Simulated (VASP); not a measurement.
# Bi2W (fluorite type) (Fm-3m) in VASP: electric field gradients with PBE

Aim: the electric field gradients of Bi2W (fluorite type) with PBE.

Everything below comes from runs of VASP 6.6.1. Logs are shortened: lines on timing, memory, paths and dates and some standing lists are left out, and cuts for length are marked.

### 1 The cell of the first run

Symmetry: Fm-3m, No. 225, cubic system. The conventional cell has a = 6.889 Å, b = 6.889 Å, c = 6.889 Å, α = 90.00°, β = 90.00°, γ = 90.00°. Within 3.9 Å of W (site symmetry m-3m) lie 8 Bi at 2.98 Å. Bi (site symmetry -43m) has 4 W at 2.98 Å and 6 Bi at 3.44 Å within 3.9 Å.

### 2 Electric field gradients, PBE

File INCAR:

```
SYSTEM = Bi2W
  PREC = Accurate
  ENCUT = 520
  EDIFF = 1E-8
  ISMEAR = -1
  SIGMA = 0.08
  LREAL = .FALSE.
  LASPH = .TRUE.
  NELM = 60
  ALGO = Normal
  ISIF = 2
  LWAVE = .FALSE.
  LCHARG = .FALSE.
  GGA = PE
  LEFG = .TRUE.
  NBANDS = 29
```

File KPOINTS:

```
regular mesh
0
G
  10 10 10
  0 0 0
```

File POSCAR:

```
Bi2W
1.0
    0.0000000000      3.4444720267      3.4444720267
    3.4444720267      0.0000000000      3.4444720267
    3.4444720267      3.4444720267      0.0000000000
W Bi
1 2
Direct
    0.0000000000      0.0000000000      0.0000000000
    0.2500000000      0.2500000000      0.2500000000
    0.7500000000      0.7500000000      0.7500000000
```

Potentials or basis: VASP PAW PBE potentials, release 64 (W_sv, Bi_d).

The run is started by

```bash
$ cat potpaw_PBE.64/W_sv/POTCAR potpaw_PBE.64/Bi_d/POTCAR > POTCAR
$ mpirun -np 1 vasp_std > vasp.out
```

OUTCAR:

```text
SYSTEM = Bi2W
   PREC = Accurate
   ENCUT = 520
   EDIFF = 1E-8
   ISMEAR = -1
   LREAL = .FALSE.
   LASPH = .TRUE.
   NELM = 60
   ISIF = 2
   GGA = PE

 ion  position               nearest neighbor table
   1  0.000  0.000  0.000-   2 2.98   3 2.98   3 2.98   3 2.98   3 2.98   2 2.98   2 2.98   2 2.98

   2  0.250  0.250  0.250-   1 2.98   1 2.98   1 2.98   1 2.98   3 3.44   3 3.44   3 3.44   3 3.44
                             3 3.44   3 3.44
   3  0.750  0.750  0.750-   1 2.98   1 2.98   1 2.98   1 2.98   2 3.44   2 3.44   2 3.44   2 3.44
                             2 3.44   2 3.44

  LATTYP: Found a face centered cubic cell.
 ALAT       =     6.8889440534

  Lattice vectors:

 A1 = (   0.0000000000,   3.4444720267,   3.4444720267)
 A2 = (   3.4444720267,   0.0000000000,   3.4444720267)
 A3 = (   3.4444720267,   3.4444720267,   0.0000000000)

Analysis of symmetry for initial positions (statically):
=====================================================================
 Subroutine PRICEL returns:
 Original cell was already a primitive cell.

 Routine SETGRP: Setting up the symmetry group for a
 face centered cubic supercell.

 Subroutine GETGRP returns: Found 48 space group operations
 (whereof 48 operations were pure point group operations)
 out of a pool of 48 trial point group operations.

The static configuration has the point symmetry O_h .

Analysis of symmetry for dynamics (positions and initial velocities):
=====================================================================
 Subroutine PRICEL returns:
 Original cell was already a primitive cell.

 Routine SETGRP: Setting up the symmetry group for a
 face centered cubic supercell.

 Subroutine GETGRP returns: Found 48 space group operations
 (whereof 48 operations were pure point group operations)
 out of a pool of 48 trial point group operations.

The dynamic configuration has the point symmetry O_h .

 Subroutine INISYM returns: Found 48 space group operations
 (whereof 48 operations are pure point group operations),
 and found     1 'primitive' translations

----------------------------------------------------------------------------------------

                                     Primitive cell

  volume of cell :      81.7331

  direct lattice vectors                    reciprocal lattice vectors
     0.000000000  3.444472027  3.444472027    -0.145160128  0.145160128  0.145160128
     3.444472027  0.000000000  3.444472027     0.145160128 -0.145160128  0.145160128
     3.444472027  3.444472027  0.000000000     0.145160128  0.145160128 -0.145160128

  length of vectors
     4.871219055  4.871219055  4.871219055     0.251424717  0.251424717  0.251424717

  position of ions in fractional coordinates (direct lattice)
     0.000000000  0.000000000  0.000000000
     0.250000000  0.250000000  0.250000000
     0.750000000  0.750000000  0.750000000

  ion indices of the primitive-cell ions
   primitive index   ion index
                 1           1
                 2           2
                 3           3

----------------------------------------------------------------------------------------

 KPOINTS: regular mesh

Automatic generation of k-mesh.
 Grid dimensions read from file:
 generate k-points for:   10   10   10

 Generating k-lattice:

  Cartesian coordinates                     Fractional coordinates (reciprocal lattice)
    -0.014516013  0.014516013  0.014516013     0.100000000  0.000000000  0.000000000
     0.014516013 -0.014516013  0.014516013     0.000000000  0.100000000  0.000000000
     0.014516013  0.014516013 -0.014516013     0.000000000  0.000000000  0.100000000

  Length of vectors
     0.025142472  0.025142472  0.025142472

  Shift w.r.t. Gamma in fractional coordinates (k-lattice)
     0.000000000  0.000000000  0.000000000

 Subroutine IBZKPT returns following result:
 ===========================================

 Found     47 irreducible k-points:

 Following reciprocal coordinates:
            Coordinates               Weight
  0.000000  0.000000  0.000000      1.000000
  0.100000  0.000000  0.000000      8.000000
  0.200000  0.000000  0.000000      8.000000
  0.300000  0.000000  0.000000      8.000000
  0.400000  0.000000  0.000000      8.000000
  0.500000  0.000000  0.000000      4.000000
[... 16 lines left out ...]
  0.300000  0.300000  0.000000      6.000000
  0.400000  0.300000  0.000000     24.000000
 [... further k-points ...]
   k-points           NKPTS =     47   k-points in BZ     NKDIM =     47   number of bands    NBANDS=     29
   number of dos      NEDOS =    301   number of ions     NIONS =      3
   total plane-waves  NPLWV =  46656
   dimension x,y,z NGX =    36 NGY =   36 NGZ =   36
   dimension x,y,z NGXF=    72 NGYF=   72 NGZF=   72
   ions per type =               1   2
   NGX,Y,Z   is equivalent  to a cutoff of  12.29, 12.29, 12.29 a.u.
   NGXF,Y,Z  is equivalent  to a cutoff of  24.57, 24.57, 24.57 a.u.
 SYSTEM =  Bi2W
   PREC   = accura    normal or accurate (medium, high low for compatibility)
   ISTART =      0    job   : 0-new  1-cont  2-samecut
   ICHARG =      2    charge: 1-file 2-atom 10-const
   ISPIN  =      1    spin polarized calculation?
   LNONCOLLINEAR =      F non collinear calculations
   LSORBIT =      F    spin-orbit coupling
   LASPH  =      T    aspherical Exc in radial PAW
   ENCUT  =  520.0 eV  38.22 Ry    6.18 a.u.   9.06  9.06  9.06*2*pi/ulx,y,z
   NELM   =     60;   NELMIN=  2; NELMDL= -5     # of ELM steps
   EDIFF  = 0.1E-07   stopping-criterion for ELM
   LREAL  =      F    real-space projection
   EDIFFG = 0.1E-06   stopping-criterion for IOM
   NSW    =      0    number of steps for IOM
   IBRION =     -1    ionic relax: 0-MD 1-quasi-New 2-CG
   NFREE  =      0    steps in history (QN), initial steepest desc. (CG)
   ISIF   =      2    stress and relaxation
   ISYM   =      2    0-nonsym 1-usesym 2-fastsym
   POTIM  = 0.5000    time-step for ionic-motion
   TEBEG  =    0.0;   TEEND  =   0.0 temperature during run
   PSTRESS=    0.0 pullay stress
   NELECT =      44.0000    total number of electrons
   NUPDOWN=      -1.0000    fix difference up-down
   EMIN   =  10.00;   EMAX   =-10.00  energy-range for DOS
   EFERMI =   0.00;   METHOD = LEGACY
   ISMEAR =    -1;   SIGMA  =   0.08  broadening in eV -4-tet -1-fermi 0-gaus
   EFERMI_NEDOS =   21; number of points for ismear=-14 and -15
   IALGO  =     38    algorithm
   IMIX   =      4    mixing-type and parameters
     AMIX     =   0.40;   BMIX     =  1.00
     AMIX_MAG =   1.60;   BMIX_MAG =  1.00
  volume/ion in A,a.u.               =      27.24       183.85
  Fermi-wavevector in a.u.,A,eV,Ry     =   1.331761  2.516664 24.131132  1.773588
  Thomas-Fermi vector in A             =   2.460748
   LORBIT       =      0    0 simple, 1 ext, 2 COOP (PROOUT), +10 PAW based schemes
   GGA     = PE    functional components
   LHFCALC =     F    Hartree Fock is set to
   AEXX    =    0.0000 exact exchange contribution
   IVDW    =     0    specifies the selected vdW correction
   LEPSILON=     F    determine dielectric tensor
   LRPA    =     F    only Hartree local field effects (RPA)
 non-spin polarized calculation
  energy-cutoff  :      520.00
  volume of cell :       81.73
 maximum number of plane-waves:      2229
   NGX = 19   NGY = 19   NGZ = 19

 number of electron      43.9999987 magnetization

 Free energy of the ion-electron system (eV)
  ---------------------------------------------------
  ext. energy  EPLUGINS =         0.00000000
  ---------------------------------------------------
  free energy    TOTEN  =       -17.74751803 eV

  energy without entropy =      -17.63338566  energy(sigma->0) =      -17.69045184

 E-fermi :   7.7294     XC(G=0): -10.6276

 val. band max:        7.7127435191   @ k =   0.5000   0.4000   0.0000
 cond. band min:       7.7315085175   @ k =   0.5000   0.2000   0.0000
 fundamental gap:      0.0187649984
 Fermi energy:         7.7294214950

 k-point     1 :       0.0000    0.0000    0.0000
  band No.  band energies     occupation
      1     -66.0213      2.00000
      2     -30.2384      2.00000
      3     -30.2384      2.00000
      4     -30.2384      2.00000
      5     -14.8744      2.00000
      6     -14.8744      2.00000
[... 21 lines left out ...]
     28      11.7629      0.00000
     29      11.8674      0.00000
[... 705 lines left out ...]
 k-point    24 :       0.4000    0.3000    0.0000
  band No.  band energies     occupation
      1     -66.0213      2.00000
      2     -30.2401      2.00000
      3     -30.2386      2.00000
      4     -30.2385      2.00000
      5     -14.8600      2.00000
      6     -14.8088      2.00000
[... 21 lines left out ...]
     28      12.4077      0.00000
     29      14.8859      0.00000

 [... further k-points ...]
[... 5 lines left out ...]
  --------------------------------------------------------------------------------------
  -------------------------------------------------------------------------------------
  Total       -0.0091957     -0.0091957     -0.0091957      0.0000000      0.0000000     -0.0000000
  in kB       -0.1802598     -0.1802598     -0.1802598      0.0000000      0.0000000     -0.0000000
  external PRESSURE =      -0.1802598 kB  Pullay stress =       0.0000000 kB

 VOLUME and BASIS-vectors are now :
 -----------------------------------------------------------------------------
  energy-cutoff  :      520.00
  volume of cell :       81.73
      direct lattice vectors                 reciprocal lattice vectors
     0.000000000  3.444472027  3.444472027    -0.145160128  0.145160128  0.145160128
     3.444472027  0.000000000  3.444472027     0.145160128 -0.145160128  0.145160128
     3.444472027  3.444472027  0.000000000     0.145160128  0.145160128 -0.145160128

 POSITION                                       TOTAL-FORCE (eV/Angst)
 -----------------------------------------------------------------------------------
      0.00000      0.00000      0.00000        -0.000000     -0.000000     -0.000000
      1.72224      1.72224      1.72224         0.000000      0.000000      0.000000
      5.16671      5.16671      5.16671        -0.000000     -0.000000     -0.000000
 -----------------------------------------------------------------------------------
    total drift:                                0.000000      0.000000      0.000000

  FREE ENERGIE OF THE ION-ELECTRON SYSTEM (eV)
  ---------------------------------------------------
  free  energy   TOTEN  =       -17.7475180271 eV

  energy  without entropy=      -17.6333856618  energy(sigma->0) =      -17.69045184

 Electric field gradients (V/A^2)
---------------------------------------------------------------------
 ion       V_xx      V_yy      V_zz      V_xy      V_xz      V_yz
---------------------------------------------------------------------
   1       0.000     0.000    -0.000    -0.001    -0.001    -0.001
   2      -0.000    -0.000     0.000    -0.001    -0.001    -0.001
   3      -0.000    -0.000     0.000    -0.001    -0.001    -0.001
---------------------------------------------------------------------

 Electric field gradients after diagonalization (V/A^2)
 (convention: |V_zz| > |V_xx| > |V_yy|)
----------------------------------------------------------------------
 ion       V_xx      V_yy      V_zz     asymmetry (V_yy - V_xx)/ V_zz
----------------------------------------------------------------------
   1       0.001     0.001    -0.002       0.000
   2       0.001     0.001    -0.001       0.000
   3       0.001     0.001    -0.001       0.000
----------------------------------------------------------------------

           NMR quadrupolar parameters

 Cq : quadrupolar parameter    Cq=e*Q*V_zz/h
 eta: asymmetry parameters     (V_yy - V_xx)/ V_zz
 Q  : nuclear electric quadrupole moment in mb (millibarn)
----------------------------------------------------------------------
 ion       Cq(MHz)       eta       Q (mb)
----------------------------------------------------------------------
   1      -0.000       0.000       1.000
   2      -0.000       0.000       1.000
   3      -0.000       0.000       1.000
----------------------------------------------------------------------
```

Run time: 63 s. Hardware: 1 thread of Intel Xeon 8481C, shared host; peak memory 0.27 GiB.

Results:

* Free energy: -17.7475 eV
* Pressure: 0.0 GPa
* Band gap on the k mesh: zero (bands 22 and 23 overlap by 1.96 eV)
* Largest electric field gradient by atom: under 0.05 V/Å² on every atom

Caveat: spin-orbit coupling is left out, which moves the levels of the heavy elements.
